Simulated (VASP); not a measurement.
# GaN in VASP: a series of runs

Aim: see how the results for GaN move with the level of theory and the settings. Levels: HSE06, PBE. Tasks: single point.

Program: VASP 6.6.1. These are calculated values, not measurements. Logs are shortened: lines on timing, memory, paths and dates and some standing lists are left out, and cuts for length are marked.

### 1 The cell of the first run

The typed cell holds 16 atoms: a = 6.437 Å, b = 6.437 Å, c = 5.244 Å, α = 90.00°, β = 90.00°, γ = 120.00°.

### 2 Single point, HSE06

POSCAR reads:

```
GaN
1.0
    6.4372426888      0.0000000007      0.0000000000
   -3.2186213488      5.5748157007      0.0000000000
    0.0000000000      0.0000000000      5.2435339950
Ga N
8 8
Direct
    0.3343315942      0.1656073062      0.4986561764
    0.1656073062      0.3343315942      0.9986561764
    0.3343315942      0.6656073062      0.4986561764
    0.1656073062      0.8343315942      0.9986561764
    0.8343315942      0.1656073062      0.4986561764
    0.6656073062      0.3343315942      0.9986561764
    0.8343315942      0.6656073062      0.4986561764
    0.6656073062      0.8343315942      0.9986561764
    0.3326102956      0.1674508040      0.8763438236
    0.1674508040      0.3326102956      0.3763438236
    0.3326102956      0.6674508040      0.8763438236
    0.1674508040      0.8326102956      0.3763438236
    0.8326102956      0.1674508040      0.8763438236
    0.6674508040      0.3326102956      0.3763438236
    0.8326102956      0.6674508040      0.8763438236
    0.6674508040      0.8326102956      0.3763438236
```

INCAR.step1 reads:

```
  PREC = Accurate
  ENCUT = 520
  EDIFF = 1E-5
  ISMEAR = -1
  SIGMA = 0.01
  LREAL = Auto
  LASPH = T
  NELM = 120
  ALGO = Normal
  ISIF = 2
  LWAVE = T
  GGA = PE
  NBANDS = 86
  GGA_COMPAT = F
  ISYM = -1
```

INCAR.step2 reads:

```
  PREC = Accurate
  ENCUT = 520
  EDIFF = 1E-6
  ISMEAR = -1
  SIGMA = 0.01
  LREAL = Auto
  LASPH = T
  NELM = 120
  ALGO = Normal
  ISIF = 2
  LWAVE = F
  LCHARG = T
  GGA = PE
  LHFCALC = T
  HFSCREEN = 0.2079
  PRECFOCK = Fast
  LELF = T
  LVHAR = T
  ISTART = 1
  NBANDS = 86
  GGA_COMPAT = F
  ISYM = -1
```

KPOINTS reads:

```
explicit points
2
Reciprocal
  0.25000000   0.25000000   0.12500000 1
  0.25000000   0.25000000   0.62500000 1
```

Potentials or basis: VASP PAW PBE potentials, release 64 (Ga_d, N).

Started as:

```
$ cat potpaw_PBE.64/Ga_d/POTCAR potpaw_PBE.64/N/POTCAR > POTCAR
$ cp INCAR.step1 INCAR
$ mpirun -np 1 vasp_std > vasp.out
$ cp INCAR.step2 INCAR
$ mpirun -np 1 vasp_std > vasp.out
```

OUTCAR:

```text
PREC = Accurate
   ENCUT = 520
   EDIFF = 1E-6
   ISMEAR = -1
   LREAL = Auto
   LASPH = T
   NELM = 120
   ISIF = 2
   GGA = PE
   LHFCALC = T
   HFSCREEN = 0.2079
   PRECFOCK = Fast
   ISTART = 1
   ISYM = -1

 ion  position               nearest neighbor table
   1  0.334  0.166  0.499-  12 1.96  14 1.96  10 1.97   9 1.98
   2  0.166  0.334  0.999-  13 1.96  11 1.96   9 1.97  10 1.98
   3  0.334  0.666  0.499-  10 1.96  16 1.96  12 1.97  11 1.98
   4  0.166  0.834  0.999-  15 1.96   9 1.96  11 1.97  12 1.98
   5  0.834  0.166  0.499-  16 1.96  10 1.96  14 1.97  13 1.98
   6  0.666  0.334  0.999-   9 1.96  15 1.96  13 1.97  14 1.98
[... 8 lines left out ...]
  15  0.833  0.667  0.876-   4 1.96   6 1.96   8 1.97   7 1.98
  16  0.667  0.833  0.376-   5 1.96   3 1.96   7 1.97   8 1.98

IMPORTANT INFORMATION: All symmetrisations will be switched off!
NOSYMM: (Re-)initialisation of all symmetry stuff for point group C_1.

----------------------------------------------------------------------------------------

                                     Primitive cell

  volume of cell :     188.1718

  direct lattice vectors                    reciprocal lattice vectors
     6.437242689  0.000000001  0.000000000     0.155346015  0.089689064  0.000000000
    -3.218621349  5.574815701  0.000000000    -0.000000000  0.179378127  0.000000000
     0.000000000  0.000000000  5.243533995     0.000000000  0.000000000  0.190711074

  length of vectors
     6.437242689  6.437242693  5.243533995     0.179378127  0.179378127  0.190711074

  position of ions in fractional coordinates (direct lattice)
     0.334331594  0.165607306  0.498656176
     0.165607306  0.334331594  0.998656176
     0.334331594  0.665607306  0.498656176
     0.165607306  0.834331594  0.998656176
     0.834331594  0.165607306  0.498656176
     0.665607306  0.334331594  0.998656176
[... 8 lines left out ...]
     0.832610296  0.667450804  0.876343824
     0.667450804  0.832610296  0.376343824

  ion indices of the primitive-cell ions
   primitive index   ion index
                 1           1
                 2           2
                 3           3
                 4           4
                 5           5
                 6           6
[... 8 lines left out ...]
                15          15
                16          16

----------------------------------------------------------------------------------------

 KPOINTS: explicit points

Read explicit list of k-points.

[... 43 lines left out ...]
     AMIX     =   0.40;   BMIX     =  1.00
     AMIX_MAG =   1.60;   BMIX_MAG =  1.00
  volume/ion in A,a.u.               =      11.76        79.37
  Fermi-wavevector in a.u.,A,eV,Ry     =   1.497422  2.829717 30.507965  2.242272
  Thomas-Fermi vector in A             =   2.609312
   LORBIT       =      0    0 simple, 1 ext, 2 COOP (PROOUT), +10 PAW based schemes
   GGA     = PE    functional components
   LHFCALC =     T    Hartree Fock is set to
   PRECFOCK=fast      Normal, Fast or Accurate (Low or Medium for compatibility)
   ENCUT4O =  -1.0   cutoff for four orbital integrals eV
   NKREDX  =     1    reduce k-point grid by
   NKREDY  =     1    reduce k-point grid by
   NKREDZ  =     1    reduce k-point grid by
   AEXX    =    0.2500 exact exchange contribution
   HFSCREEN=    0.2079 screening length (either q_TF or 0.3 A-1)
   HFSCREENC=   0.2079 screening length for correlation (either q_TF or 0.3 A-1)
   ENCUTFOCK=  -1.0 apply spherical cutoff to Coloumb kernel
   IVDW    =     0    specifies the selected vdW correction
   LEPSILON=     F    determine dielectric tensor
   LRPA    =     F    only Hartree local field effects (RPA)
 non-spin polarized calculation
  energy-cutoff  :      520.00
  volume of cell :      188.17
 maximum number of plane-waves:      5074
 NGX is ok and might be reduce to    48

 number of electron     143.9999885 magnetization

 Free energy of the ion-electron system (eV)
  ---------------------------------------------------
  ext. energy  EPLUGINS =         0.00000000
  ---------------------------------------------------
  free energy    TOTEN  =      -121.05525206 eV

  energy without entropy =     -121.05525206  energy(sigma->0) =     -121.05525206

 E-fermi :   3.7928     XC(G=0):  -9.4618

 val. band max:        3.5265075030   @ k =   0.2500   0.2500   0.1250
 cond. band min:       9.5239270403   @ k =   0.2500   0.2500   0.1250
 fundamental gap:      5.9974195373
 Fermi energy:         3.7927506291

 k-point     1 :       0.2500    0.2500    0.1250
  band No.  band energies     occupation
      1     -12.7944      2.00000
      2     -12.6373      2.00000
      3     -12.6373      2.00000
      4     -12.5468      2.00000
      5     -12.5381      2.00000
      6     -12.5256      2.00000
[... 76 lines left out ...]
     83      13.2912      0.00000
     84      13.3285      0.00000

 k-point     2 :       0.2500    0.2500    0.6250
  band No.  band energies     occupation
      1     -12.6528      2.00000
      2     -12.5607      2.00000
      3     -12.5607      2.00000
      4     -12.5581      2.00000
      5     -12.5187      2.00000
      6     -12.5187      2.00000
[... 76 lines left out ...]
     83      13.0123      0.00000
     84      13.0123      0.00000
 [bands above 84 left out]

------------------------ aborting loop because EDIFF is reached ----------------------------------------

  FORCE on cell =-STRESS in cart. coord.  units (eV):
  Direction    XX          YY          ZZ          XY          YZ          ZX
  --------------------------------------------------------------------------------------
  -------------------------------------------------------------------------------------
  Total       -8.7792383    -11.9279706     -6.5045688     -2.7268519      0.0487494      0.0281574
  in kB      -74.7502994   -101.5599922    -55.3827618    -23.2176175      0.4150735      0.2397443
  external PRESSURE =     -77.2310178 kB  Pullay stress =       0.0000000 kB

 VOLUME and BASIS-vectors are now :
 -----------------------------------------------------------------------------
  energy-cutoff  :      520.00
  volume of cell :      188.17
      direct lattice vectors                 reciprocal lattice vectors
     6.437242689  0.000000001  0.000000000     0.155346015  0.089689064  0.000000000
    -3.218621349  5.574815701  0.000000000    -0.000000000  0.179378127  0.000000000
     0.000000000  0.000000000  5.243533995     0.000000000  0.000000000  0.190711074

 POSITION                                       TOTAL-FORCE (eV/Angst)
 -----------------------------------------------------------------------------------
      1.61915      0.92323      2.61472        -0.015532      0.009714     -0.012044
     -0.01003      1.86384      5.23649         0.016126     -0.008582     -0.012099
      0.00984      3.71064      2.61472        -0.015535      0.009673     -0.012113
     -1.61934      4.65124      5.23649         0.016149     -0.008599     -0.012049
      4.83777      0.92323      2.61472        -0.015538      0.009696     -0.012107
      3.20859      1.86384      5.23649         0.016174     -0.008591     -0.012075
[... 8 lines left out ...]
      3.21144      3.72092      4.59514        -0.011084      0.005692      0.012058
      1.61669      4.64165      1.97337         0.010536     -0.006829      0.012131
 -----------------------------------------------------------------------------------
    total drift:                                0.000395      0.000781      0.006549

  FREE ENERGIE OF THE ION-ELECTRON SYSTEM (eV)
  ---------------------------------------------------
  free  energy   TOTEN  =      -121.0552520623 eV

  energy  without entropy=     -121.0552520623  energy(sigma->0) =     -121.05525206
```

OUTCAR.step1:

```text
PREC = Accurate
   ENCUT = 520
   EDIFF = 1E-5
   ISMEAR = -1
   LREAL = Auto
[... 363 lines left out ...]
      4.83777      0.92323      2.61472        -0.001997      0.000560     -0.006282
      3.20859      1.86384      5.23649         0.001781     -0.000947     -0.006137
[... 8 lines left out ...]
      3.21144      3.72092      4.59514         0.002219     -0.000531      0.006048
      1.61669      4.64165      1.97337        -0.000146      0.001170      0.006250
 -----------------------------------------------------------------------------------
    total drift:                               -0.000060      0.000736      0.008938

  FREE ENERGIE OF THE ION-ELECTRON SYSTEM (eV)
  ---------------------------------------------------
  free  energy   TOTEN  =       -99.2553486638 eV

  energy  without entropy=      -99.2553486638  energy(sigma->0) =      -99.25534866
```

Run time: 21 min. Hardware: 1 thread of Intel Xeon 8259CL, shared host; peak memory 0.45 GiB.

What came out:

* Free energy: -121.0553 eV
* Pressure: -7.7 GPa
* Largest force: 0.022 eV/Å
* Band gap on the k mesh: 6.00 eV

Forces in eV/Å, atoms in the order of the input:
```
Ga  -0.016  0.010 -0.012
Ga   0.016 -0.009 -0.012
Ga  -0.016  0.010 -0.012
Ga   0.016 -0.009 -0.012
Ga  -0.016  0.010 -0.012
Ga   0.016 -0.009 -0.012
Ga  -0.016  0.010 -0.012
Ga   0.016 -0.009 -0.012
N   -0.011  0.006  0.012
N    0.011 -0.007  0.012
N   -0.011  0.006  0.012
N    0.011 -0.007  0.012
N   -0.011  0.006  0.012
N    0.011 -0.007  0.012
N   -0.011  0.006  0.012
N    0.011 -0.007  0.012
```

Stress tensor (GPa, compression positive):
```
 -7.48  -2.32   0.02
 -2.32 -10.16   0.04
  0.02   0.04  -5.54
```

Caveat: the cell stands under tension; the PAW data sets were made with another functional, which shifts forces and pressure a little; a shifted mesh leaves out Γ, where band edges can lie.

### 3 Single point, PBE

INCAR reads:

```
SYSTEM = GaN
PREC = Accurate
ENCUT = 600
EDIFF = 1E-6
ISMEAR = -1
SIGMA = 0.01
LREAL = .FALSE.
LASPH = .TRUE.
NELM = 120
ALGO = Normal
ISIF = 2
LWAVE = .FALSE.
LCHARG = .FALSE.
GGA = PE
NBANDS = 86
GGA_COMPAT = .FALSE.
```

KPOINTS reads:

```
regular mesh
0
G
  1 1 2
  0 0 0
```

POSCAR is that of step 2.

Potentials or basis: VASP PAW PBE potentials, release 64 (Ga_d, N).

Started as:

```
$ cat potpaw_PBE.64/Ga_d/POTCAR potpaw_PBE.64/N/POTCAR > POTCAR
$ mpirun -np 1 vasp_std > vasp.out
```

It took 80 s on 1 thread of Intel Xeon 8481C, shared host; peak memory 0.34 GiB.

It converged, with:

| Item | Value |
| --- | --- |
| Free energy | -90.7596 eV |
| Pressure | 1.3 GPa |
| Largest force | 0.239 eV/Å |
| Band gap on the k mesh | 1.58 eV |

Forces on the atoms (eV/Å):
```
Ga  -0.055  0.037  0.229
Ga   0.060 -0.029  0.229
Ga  -0.055  0.037  0.229
Ga   0.060 -0.029  0.229
Ga  -0.055  0.037  0.229
Ga   0.060 -0.029  0.229
Ga  -0.055  0.037  0.229
Ga   0.060 -0.029  0.229
N   -0.002 -0.004 -0.229
N   -0.002 -0.004 -0.229
N   -0.002 -0.004 -0.229
N   -0.002 -0.004 -0.229
N   -0.002 -0.004 -0.229
N   -0.002 -0.004 -0.229
N   -0.002 -0.004 -0.229
N   -0.002 -0.004 -0.229
```

Stress tensor (GPa, compression positive):
```
 4.83  0.06  0.01
 0.06  4.90  0.01
 0.01  0.01 -5.76
```

Levels at points of the mesh, in eV from the valence-band top:
| k point | band 68 | band 69 | band 70 | band 71 | band 72 | band 73 | band 74 | band 75 | band 76 | band 77 |
| --- | --- | --- | --- | --- | --- | --- | --- | --- | --- | --- |
| (0.00, 0.00, 0.00) | -1.01 | -1.01 | -0.06 | -0.02 | 0.00 | 1.58 | 3.82 | 4.69 | 4.73 | 4.73 |
| (0.00, 0.00, 0.50) | -1.89 | -0.55 | -0.55 | -0.53 | -0.53 | 3.91 | 3.91 | 4.07 | 4.07 | 4.10 |

Caveat: the k points lie up to 1.13 Å⁻¹ apart, too coarse for converged energies, forces and pressures.
